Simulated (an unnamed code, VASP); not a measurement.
C in VASP and in the unnamed code

Contents of INCAR:

```
  ALGO = Normal
  EDIFF = 1E-6
  ENCUT = 1000
  GGA = PS
  GGA_COMPAT = F
  ISIF = 2
  ISMEAR = 0
  LASPH = T
  LCHARG = F
  LREAL = Auto
  LWAVE = F
  NBANDS = 43
  NELM = 120
  PREC = Accurate
  SIGMA = 0.05
```

KPOINTS

```
k-points
0
Gamma
  6 6 6
```

The input POSCAR:

```
C
1.0
    0.0000000000      3.5537981836     -3.5537981836
   -3.5537981836      0.0000000000     -3.5537981836
   -3.5537981836      3.5537981836      0.0000000000
C
15
Direct
    0.2500000000      0.7500000000      0.2500000000
    0.7500000000      0.2500000000      0.2500000000
    0.2500000000      0.2500000000      0.2500000000
    0.7500000000      0.7500000000      0.7500000000
    0.2500000000      0.7500000000      0.7500000000
    0.7500000000      0.2500000000      0.7500000000
    0.2500000000      0.2500000000      0.7500000000
    0.8750000000      0.3750000000      0.3750000000
    0.3750000000      0.3750000000      0.3750000000
    0.7990647794      0.7990647794      0.4799954412
    0.3750000000      0.8750000000      0.3750000000
    0.8750000000      0.3750000000      0.8750000000
    0.3750000000      0.3750000000      0.8750000000
    0.8750000000      0.8750000000      0.8750000000
    0.3750000000      0.8750000000      0.8750000000
```

Input for the unnamed code:

```yaml
crystal:
  lattice:
    - [0.0, 3.5537981836, -3.5537981836]
    - [-3.5537981836, 0.0, -3.5537981836]
    - [-3.5537981836, 3.5537981836, 0.0]
  atoms:
    - { symbol: C, position: [0.25, 0.75, 0.25] }
    - { symbol: C, position: [0.75, 0.25, 0.25] }
    - { symbol: C, position: [0.25, 0.25, 0.25] }
    - { symbol: C, position: [0.75, 0.75, 0.75] }
    - { symbol: C, position: [0.25, 0.75, 0.75] }
    - { symbol: C, position: [0.75, 0.25, 0.75] }
    - { symbol: C, position: [0.25, 0.25, 0.75] }
    - { symbol: C, position: [0.875, 0.375, 0.375] }
    - { symbol: C, position: [0.375, 0.375, 0.375] }
    - { symbol: C, position: [0.7990647794, 0.7990647794, 0.4799954412] }
    - { symbol: C, position: [0.375, 0.875, 0.375] }
    - { symbol: C, position: [0.875, 0.375, 0.875] }
    - { symbol: C, position: [0.375, 0.375, 0.875] }
    - { symbol: C, position: [0.875, 0.875, 0.875] }
    - { symbol: C, position: [0.375, 0.875, 0.875] }
basis:
  ecutwfc: 420
kpoints:
  mp_grid: { grid: [6, 6, 6] }
hamiltonian:
  xc: pbesol
  pseudopotentials: { kind: paw, paw: { folder: soft_1 } }
scf:
  occupations: { method: gaussian, width: 0.05 }
output:
  forces: true
  stress: true
  eigenvalues: true
  write_density: true
  write_potential: true
  elf: true
  volumetric_format: npy
```

Change from the starting cell: C vacancy; atom 10 moved 0.125 of the way to it and +0.525 Å across, host rigid.

Alike in both runs: task single point; functional PBEsol; k mesh 6 × 6 × 6; occupations gaussian, width 0.05 eV; no spin polarisation.

|  | VASP | unnamed code |
| --- | --- | --- |
| version | VASP 6.6.1 | unnamed code |
| potentials or method | VASP PAW PBE potentials, release 64 (C_h) | scalar-relativistic, plane waves, PAW |
| plane-wave cutoff (eV) | 1000 | 420 |
| valence electrons in the cell | 60 | 60 |

```tsv
	VASP	unnamed code	unnamed code less VASP
gap on the k mesh at the Fermi level (eV)	none	none	-
rms of the force components (eV/Å)	5.002	4.979	-0.0234
```

VASP's potentials were made for PBE, not for PBEsol, and the unnamed code warns of the same on its side. Atom by atom the forces differ by 0.026 eV/Å (rms over components). A gap of «none» marks a metal or a gap that the smearing closes. The functional is the same, so the differences come from potentials, cutoffs and numerics.

Cost of the runs:

|  | VASP | unnamed code |
| --- | --- | --- |
| wall time | not given | 18 s |
| run on | 1 core | 4 threads |
| processor | Intel Xeon 6975P-C (Granite Rapids) | Arm Neoverse N1 |
| launch command | `mpirun -np 1 vasp_std > vasp.out` | `dft run input.yaml --threads 4 --pin off --max-ram 8192MiB --backend cpu --events-out ev --progress --plain --runs-dir out` |

Each time is that of a single run on a host shared with other jobs, which can slow it. A time includes anything else that the run computed. The unnamed code was a development build. These times show the scale of the cost.
